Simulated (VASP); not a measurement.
**CoSn2: single point with PBEsol**

CoSn2:

```xyz
6
Lattice="-3.1315 3.1315 2.6908 3.1315 -3.1315 2.6908 3.1315 3.1315 -2.6908" Properties=species:S:1:pos:R:3 pbc="T T T"
Co    0.0000    0.0000    1.3454
Co    0.0000    0.0000    4.0363
Sn    1.0411    4.1726    0.0000
Sn    2.0904    1.0411    0.0000
Sn    2.0904   -1.0411    2.6908
Sn    1.0411    2.0904    2.6908
```

```yaml
Program: VASP 6.6.1
Task: single point
Functional: PBEsol
Potentials_or_basis: VASP PAW PBE potentials, release 64 (Co, Sn_d)
Cutoff: 520 eV
k_mesh: 8 × 8 × 8
Occupations: gaussian, width 0.1 eV
Spin: no spin polarisation
```

| Item | Value |
| --- | --- |
| Pressure | 0.9 GPa |
| Largest force | 0.004 eV/Å |
| Band gap on the k mesh | zero (bands 37 and 38 overlap by 1.68 eV) |

Forces on the atoms (eV/Å):
```
Co   0.000  0.000  0.000
Co   0.000  0.000  0.000
Sn   0.003  0.003  0.000
Sn  -0.003  0.003  0.000
Sn  -0.003 -0.003  0.000
Sn   0.003 -0.003  0.000
```

Levels at points of the mesh, in eV from the Fermi level:
| k point | band 33 | band 34 | band 35 | band 36 | band 37 | band 38 | band 39 | band 40 | band 41 | band 42 |
| --- | --- | --- | --- | --- | --- | --- | --- | --- | --- | --- |
| (0.00, 0.00, 0.00) | -1.98 | -1.36 | -1.16 | -1.08 | -0.60 | -0.60 | 0.43 | 0.52 | 0.52 | 0.66 |
| (0.50, 0.00, 0.00) | -1.05 | -1.05 | -0.73 | -0.73 | 0.22 | 0.22 | 2.01 | 2.01 | 3.33 | 3.33 |
| (0.50, 0.50, 0.00) | -1.44 | -1.14 | -1.09 | -0.72 | -0.59 | 0.74 | 0.87 | 1.47 | 2.99 | 3.76 |
| (0.50, 0.50, 0.50) | -0.89 | -0.70 | -0.70 | 0.27 | 0.29 | 1.67 | 2.71 | 2.72 | 2.72 | 3.01 |

Run time: 2.9 min on 1 thread of AMD EPYC 9R45 96-Core Processor (Zen 5), on a shared host, peak memory 0.36 GiB.

Caveat: the PAW data sets were made with another functional, which shifts forces and pressure a little; spin-orbit coupling is left out, which moves the levels of the heavy elements; the run has no spin polarisation. Spin polarisation is off, so any magnetic state and its effect on volume and gap are missing.
